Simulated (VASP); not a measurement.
# La4Hf2O (P-3m1) in VASP: single point with PBE

Aim: the single point of La4Hf2O with PBE.

Everything below comes from runs of VASP 6.6.1. Logs are shortened: lines on timing, memory, paths and dates and some standing lists are left out, and cuts for length are marked.

**1. The cell of the first run**

Symmetry: P-3m1, No. 164, trigonal system. Conventional cell: a = 3.548 Å, b = 3.548 Å, c = 17.405 Å, α = 90.00°, β = 90.00°, γ = 120.00°. La (site symmetry 3m) has 3 O at 2.52 Å within 3.3 Å. La (site symmetry 3m) has 3 Hf at 3.39 Å and 9 La at 3.55 to 3.94 Å within 4.5 Å. Within 4.1 Å of Hf (site symmetry 3m) lie 9 Hf at 3.10 to 3.55 Å and 3 La at 3.39 Å. O (site symmetry -3m) has 6 La at 2.52 Å within 3.3 Å.

**2. Single point, PBE**

INCAR reads:

```
SYSTEM = La4Hf2O
PREC = Accurate ; ENCUT = 600
EDIFF = 1E-6 ; ISMEAR = 0
SIGMA = 0.2 ; LREAL = .False.
LASPH = .True. ; NELM = 200
ALGO = Normal ; ISIF = 2
LWAVE = .False. ; LCHARG = .True.
GGA = PE ; LELF = .True.
LVHAR = .True. ; NBANDS = 44
GGA_COMPAT = .False. ; LMAXMIX = 6
```

KPOINTS reads:

```
Automatic mesh
0
Gamma
  5 5 1
  0 0 0
```

POSCAR reads:

```
La4Hf2O
1.0
    3.5477432558      0.0000000000      0.0000000000
   -1.7738716279      3.0724357856      0.0000000000
    0.0000000000      0.0000000000     17.4048830479
La Hf O
4 2 1
Direct
    0.6666666667      0.3333333333      0.9156128452
    0.3333333333      0.6666666667      0.0843871548
    0.0000000000      0.0000000000      0.7222334467
    0.0000000000      0.0000000000      0.2777665533
    0.6666666667      0.3333333333      0.5669279374
    0.3333333333      0.6666666667      0.4330720626
    0.0000000000      0.0000000000      0.0000000000
```

Potentials or basis: VASP PAW PBE potentials, release 64 (La, Hf_pv, O).

Command:

```console
> cat potpaw_PBE.64/La/POTCAR potpaw_PBE.64/Hf_pv/POTCAR potpaw_PBE.64/O/POTCAR > POTCAR
> mpirun -np 1 vasp_std > vasp.out
```

OUTCAR:

```text
SYSTEM = La4Hf2O
   PREC = Accurate
   ENCUT = 600
   EDIFF = 1E-6
   ISMEAR = 0
   LREAL = .False.
   LASPH = .True.
   NELM = 200
   ISIF = 2
   GGA = PE

 ion  position               nearest neighbor table
   1  0.667  0.333  0.916-   7 2.52   7 2.52   7 2.52   2 3.58   2 3.58   2 3.58
   2  0.333  0.667  0.084-   7 2.52   7 2.52   7 2.52   1 3.58   1 3.58   1 3.58
   3  0.000  0.000  0.722-   5 3.39   5 3.39   5 3.39
   4  0.000  0.000  0.278-   6 3.39   6 3.39   6 3.39
   5  0.667  0.333  0.567-   6 3.10   6 3.10   6 3.10   3 3.39   3 3.39   3 3.39
   6  0.333  0.667  0.433-   5 3.10   5 3.10   5 3.10   4 3.39   4 3.39   4 3.39
   7  0.000  0.000  0.000-   1 2.52   2 2.52   2 2.52   1 2.52   1 2.52   2 2.52

  LATTYP: Found a hexagonal cell.
 ALAT       =     3.5477432558
 C/A-ratio  =     4.9059026522

  Lattice vectors:

 A1 = (   3.5477432558,   0.0000000000,   0.0000000000)
 A2 = (  -1.7738716279,   3.0724357856,   0.0000000000)
 A3 = (   0.0000000000,   0.0000000000,  17.4048830479)

Analysis of symmetry for initial positions (statically):
=====================================================================
 Subroutine PRICEL returns:
 Original cell was already a primitive cell.

 Routine SETGRP: Setting up the symmetry group for a
 hexagonal supercell.

 Subroutine GETGRP returns: Found 12 space group operations
 (whereof 12 operations were pure point group operations)
 out of a pool of 24 trial point group operations.

The static configuration has the point symmetry D_3d.

Analysis of symmetry for dynamics (positions and initial velocities):
=====================================================================
 Subroutine PRICEL returns:
 Original cell was already a primitive cell.

 Routine SETGRP: Setting up the symmetry group for a
 hexagonal supercell.

 Subroutine GETGRP returns: Found 12 space group operations
 (whereof 12 operations were pure point group operations)
 out of a pool of 24 trial point group operations.

The dynamic configuration has the point symmetry D_3d.

 Subroutine INISYM returns: Found 12 space group operations
 (whereof 12 operations are pure point group operations),
 and found     1 'primitive' translations

----------------------------------------------------------------------------------------

                                     Primitive cell

  volume of cell :     189.7169

  direct lattice vectors                    reciprocal lattice vectors
     3.547743256  0.000000000  0.000000000     0.281869326  0.162737331  0.000000000
    -1.773871628  3.072435786  0.000000000     0.000000000  0.325474662  0.000000000
     0.000000000  0.000000000 17.404883048     0.000000000  0.000000000  0.057455140

  length of vectors
     3.547743256  3.547743256 17.404883048     0.325474662  0.325474662  0.057455140

  position of ions in fractional coordinates (direct lattice)
     0.666666667  0.333333333  0.915612845
     0.333333333  0.666666667  0.084387155
     0.000000000  0.000000000  0.722233447
     0.000000000  0.000000000  0.277766553
     0.666666667  0.333333333  0.566927937
     0.333333333  0.666666667  0.433072063
     0.000000000  0.000000000  0.000000000

  ion indices of the primitive-cell ions
   primitive index   ion index
                 1           1
                 2           2
                 3           3
                 4           4
                 5           5
                 6           6
                 7           7

----------------------------------------------------------------------------------------

 KPOINTS: Automatic mesh

Automatic generation of k-mesh.
 Grid dimensions read from file:
 generate k-points for:    5    5    1

 Generating k-lattice:

  Cartesian coordinates                     Fractional coordinates (reciprocal lattice)
     0.056373865  0.032547466  0.000000000     0.200000000 -0.000000000  0.000000000
     0.000000000  0.065094932  0.000000000     0.000000000  0.200000000  0.000000000
     0.000000000  0.000000000  0.057455140     0.000000000  0.000000000  1.000000000

  Length of vectors
     0.065094932  0.065094932  0.057455140

  Shift w.r.t. Gamma in fractional coordinates (k-lattice)
     0.000000000  0.000000000  0.000000000

 Subroutine IBZKPT returns following result:
 ===========================================

 Found      5 irreducible k-points:

 Following reciprocal coordinates:
            Coordinates               Weight
  0.000000  0.000000  0.000000      1.000000
  0.200000 -0.000000  0.000000      6.000000
  0.400000 -0.000000  0.000000      6.000000
  0.200000  0.200000  0.000000      6.000000
  0.400000  0.200000  0.000000      6.000000
   k-points           NKPTS =      5   k-points in BZ     NKDIM =      5   number of bands    NBANDS=     44
   number of dos      NEDOS =    301   number of ions     NIONS =      7
   total plane-waves  NPLWV = 109760
   dimension x,y,z NGX =    28 NGY =   28 NGZ =  140
   dimension x,y,z NGXF=    56 NGYF=   56 NGZF=  280
   ions per type =               4   2   1
   NGX,Y,Z   is equivalent  to a cutoff of  13.12, 13.12, 13.37 a.u.
   NGXF,Y,Z  is equivalent  to a cutoff of  26.24, 26.24, 26.74 a.u.
 SYSTEM =  La4Hf2O
   PREC   = accura    normal or accurate (medium, high low for compatibility)
   ISTART =      0    job   : 0-new  1-cont  2-samecut
   ICHARG =      2    charge: 1-file 2-atom 10-const
   ISPIN  =      1    spin polarized calculation?
   LNONCOLLINEAR =      F non collinear calculations
   LSORBIT =      F    spin-orbit coupling
   LASPH  =      T    aspherical Exc in radial PAW
   ENCUT  =  600.0 eV  44.10 Ry    6.64 a.u.   7.09  7.09 34.76*2*pi/ulx,y,z
   NELM   =    200;   NELMIN=  2; NELMDL= -5     # of ELM steps
   EDIFF  = 0.1E-05   stopping-criterion for ELM
   LREAL  =      F    real-space projection
[... 7 lines left out ...]
   TEBEG  =    0.0;   TEEND  =   0.0 temperature during run
   PSTRESS=    0.0 pullay stress
   NELECT =      70.0000    total number of electrons
   NUPDOWN=      -1.0000    fix difference up-down
   EMIN   =  10.00;   EMAX   =-10.00  energy-range for DOS
   EFERMI =   0.00;   METHOD = LEGACY
   ISMEAR =     0;   SIGMA  =   0.20  broadening in eV -4-tet -1-fermi 0-gaus
   EFERMI_NEDOS =   21; number of points for ismear=-14 and -15
   IALGO  =     38    algorithm
   IMIX   =      4    mixing-type and parameters
     AMIX     =   0.40;   BMIX     =  1.00
     AMIX_MAG =   1.60;   BMIX_MAG =  1.00
  volume/ion in A,a.u.               =      27.10       182.90
  Fermi-wavevector in a.u.,A,eV,Ry     =   1.174191  2.218900 18.758691  1.378725
  Thomas-Fermi vector in A             =   2.310592
   LORBIT       =      0    0 simple, 1 ext, 2 COOP (PROOUT), +10 PAW based schemes
   GGA     = PE    functional components
   LHFCALC =     F    Hartree Fock is set to
   AEXX    =    0.0000 exact exchange contribution
   IVDW    =     0    specifies the selected vdW correction
   LEPSILON=     F    determine dielectric tensor
   LRPA    =     F    only Hartree local field effects (RPA)
 non-spin polarized calculation
 Gauss-broadening in eV      SIGMA  =   0.20
  energy-cutoff  :      600.00
  volume of cell :      189.72
 maximum number of plane-waves:      6353
   NGX = 15   NGY = 15   NGZ = 69

 number of electron      70.0000000 magnetization

 Free energy of the ion-electron system (eV)
  ---------------------------------------------------
  ext. energy  EPLUGINS =         0.00000000
  ---------------------------------------------------
  free energy    TOTEN  =       -48.37392474 eV

  energy without entropy =      -48.20363791  energy(sigma->0) =      -48.28878133

 E-fermi :   7.7059     XC(G=0): -10.2641

 val. band max:        7.5019579581   @ k =   0.4000  -0.0000   0.0000
 cond. band min:       7.7590769410   @ k =   0.2000  -0.0000   0.0000
 fundamental gap:      0.2571189829
 Fermi energy:         7.7058992431

 k-point     1 :       0.0000    0.0000    0.0000
  band No.  band energies     occupation
      1     -25.2364      2.00000
      2     -25.0232      2.00000
      3     -24.9384      2.00000
      4     -24.9300      2.00000
      5     -23.4773      2.00000
      6     -23.2270      2.00000
[... 36 lines left out ...]
     43       9.1345      0.00000
     44       9.2099      0.00000

 k-point     2 :       0.2000   -0.0000    0.0000
  band No.  band energies     occupation
      1     -25.1248      2.00000
      2     -24.9471      2.00000
      3     -24.8552      2.00000
      4     -24.8503      2.00000
      5     -23.4648      2.00000
      6     -23.3182      2.00000
[... 36 lines left out ...]
     43       8.9881      0.00000
     44       9.3679      0.00000

 k-point     3 :       0.4000   -0.0000    0.0000
  band No.  band energies     occupation
      1     -24.9214      2.00000
      2     -24.8340      2.00000
      3     -24.7162      2.00000
      4     -24.7152      2.00000
      5     -23.4683      2.00000
      6     -23.4393      2.00000
[... 36 lines left out ...]
     43       9.4970      0.00000
     44       9.6381      0.00000

 k-point     4 :       0.2000    0.2000    0.0000
  band No.  band energies     occupation
      1     -24.9656      2.00000
      2     -24.8520      2.00000
      3     -24.7430      2.00000
      4     -24.7419      2.00000
      5     -23.4593      2.00000
      6     -23.3927      2.00000
[... 36 lines left out ...]
     43       8.7308      0.00000
     44       9.0473      0.00000

 k-point     5 :       0.4000    0.2000    0.0000
  band No.  band energies     occupation
      1     -24.8464      2.00000
      2     -24.8090      2.00000
      3     -24.6721      2.00000
      4     -24.6721      2.00000
      5     -23.4515      2.00000
      6     -23.4437      2.00000
[... 36 lines left out ...]
     43       9.2957      0.00000
     44       9.5326      0.00000

------------------------ aborting loop because EDIFF is reached ----------------------------------------

  FORCE on cell =-STRESS in cart. coord.  units (eV):
  Direction    XX          YY          ZZ          XY          YZ          ZX
  --------------------------------------------------------------------------------------
  -------------------------------------------------------------------------------------
  Total        0.0309764      0.0309764      0.5433267     -0.0000000      0.0000000     -0.0000000
  in kB        0.2615985      0.2615985      4.5884449     -0.0000000      0.0000000     -0.0000000
  external PRESSURE =       1.7038807 kB  Pullay stress =       0.0000000 kB

 VOLUME and BASIS-vectors are now :
 -----------------------------------------------------------------------------
  energy-cutoff  :      600.00
  volume of cell :      189.72
      direct lattice vectors                 reciprocal lattice vectors
     3.547743256  0.000000000  0.000000000     0.281869326  0.162737331  0.000000000
    -1.773871628  3.072435786  0.000000000     0.000000000  0.325474662  0.000000000
     0.000000000  0.000000000 17.404883048     0.000000000  0.000000000  0.057455140

 POSITION                                       TOTAL-FORCE (eV/Angst)
 -----------------------------------------------------------------------------------
      1.77387      1.02415     15.93613         0.000000      0.000000      0.006043
     -0.00000      2.04829      1.46875         0.000000     -0.000000     -0.006043
      0.00000      0.00000     12.57039        -0.000000     -0.000000     -0.008911
      0.00000      0.00000      4.83449        -0.000000      0.000000      0.008911
      1.77387      1.02415      9.86731        -0.000000      0.000000     -0.047173
     -0.00000      2.04829      7.53757         0.000000      0.000000      0.047173
      0.00000      0.00000      0.00000        -0.000000      0.000000      0.000000
 -----------------------------------------------------------------------------------
    total drift:                               -0.000000      0.000000      0.000000

  FREE ENERGIE OF THE ION-ELECTRON SYSTEM (eV)
  ---------------------------------------------------
  free  energy   TOTEN  =       -48.3739247412 eV

  energy  without entropy=      -48.2036379104  energy(sigma->0) =      -48.28878133
```

Wall time 10 min (1 thread of Intel Xeon 8481C, shared host); peak memory 0.36 GiB.

What came out:

```yaml
Free_energy: -48.3739 eV
Pressure: 0.2 GPa
Largest_force: 0.047 eV/Å
Band_gap_on_the_k_mesh: zero (bands 35 and 36 overlap by 0.54 eV)
```

Forces in eV/Å, atoms in the order of the input:
```
La   0.000  0.000  0.006
La   0.000  0.000 -0.006
La   0.000  0.000 -0.009
La   0.000  0.000  0.009
Hf   0.000  0.000 -0.047
Hf   0.000  0.000  0.047
O    0.000  0.000  0.000
```

Stress tensor (GPa, compression positive):
```
0.03 0.00 0.00
0.00 0.03 0.00
0.00 0.00 0.46
```

Levels at points of the mesh, in eV from the Fermi level:
```
           k point  band 32  band 33  band 34  band 35  band 36  band 37  band 38  band 39
(0.00, 0.00, 0.00)    -0.44     0.28     0.28     0.60     0.60     0.65     0.65     0.76
```

Caveat: the k points lie up to 0.41 Å⁻¹ apart, too coarse for converged energies and pressures of a metal; spin-orbit coupling is left out, which moves the levels of the heavy elements.

The gap in the log of VASP goes by the Fermi energy; the results here count the filled bands.